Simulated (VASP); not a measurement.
Wanted: the native input for a VASP 6.6.1 run.

| Item | Value |
| --- | --- |
| Task | single point |
| Functional | PBEsol |
| Potentials or basis | VASP PAW PBE potentials, release 64 (Zn, Cd, Se) |
| Cutoff | 400 eV |
| k mesh | 6 × 6 × 1 |
| Occupations | fermi-dirac, width 0.05 eV |
| Spin | no spin polarisation |
| Dipole correction | no |
| Further INCAR settings | ALGO = Normal; EDIFF = 1e-06; NBANDS = 66 |

The structure of Zn2CdSe3 (an interface model) lies in POSCAR:

```
Zn2CdSe3
1.0
    3.9766080000      0.0000000000      0.0000000000
   -1.9883040000      3.4438430000      0.0000000000
    0.0000000000      0.0000000000     20.5320550000
Zn Cd Se
4 2 6
Direct
    0.3333330000      0.6666670000      0.0001520000
    0.3333330000      0.6666670000      0.3182900000
    0.6666670000      0.3333330000      0.1592210000
    0.6666670000      0.3333330000      0.4773580000
    0.3333330000      0.6666670000      0.6364270000
    0.6666670000      0.3333330000      0.8182900000
    0.3333330000      0.6666670000      0.1191490000
    0.3333330000      0.6666670000      0.4372870000
    0.3333330000      0.6666670000      0.7724760000
    0.6666670000      0.3333330000      0.2782180000
    0.6666670000      0.3333330000      0.5963560000
    0.6666670000      0.3333330000      0.9543390000
```

The input as run:

INCAR

```
SYSTEM = Zn2CdSe3
ALGO = Normal
EDIFF = 1E-6
ENCUT = 400
GGA = PS
GGA_COMPAT = .False.
ISIF = 2
ISMEAR = -1
LASPH = .True.
LCHARG = .False.
LREAL = .False.
LWAVE = .False.
NBANDS = 66
NELM = 120
PREC = Accurate
SIGMA = 0.05
```

KPOINTS

```
k-points
0
Gamma
  6 6 1
  0 0 0
```

Potentials or basis: VASP PAW PBE potentials, release 64 (Zn, Cd, Se).

Command:

```console
$ cat potpaw_PBE.64/Zn/POTCAR potpaw_PBE.64/Cd/POTCAR potpaw_PBE.64/Se/POTCAR > POTCAR
$ mpirun -np 1 vasp_std > vasp.out
```

It gave:

* Pressure: 3.2 GPa
* Largest force: 1.808 eV/Å
* Band gap on the k mesh: 0.64 eV

Caveat: semilocal functionals underestimate gaps, and a narrow one can read as zero; the PAW data sets were made with another functional, which shifts forces and pressure a little.

Wall time 3.3 min on 1 thread of Intel Xeon 8481C (shared host), peak memory 0.36 GiB.
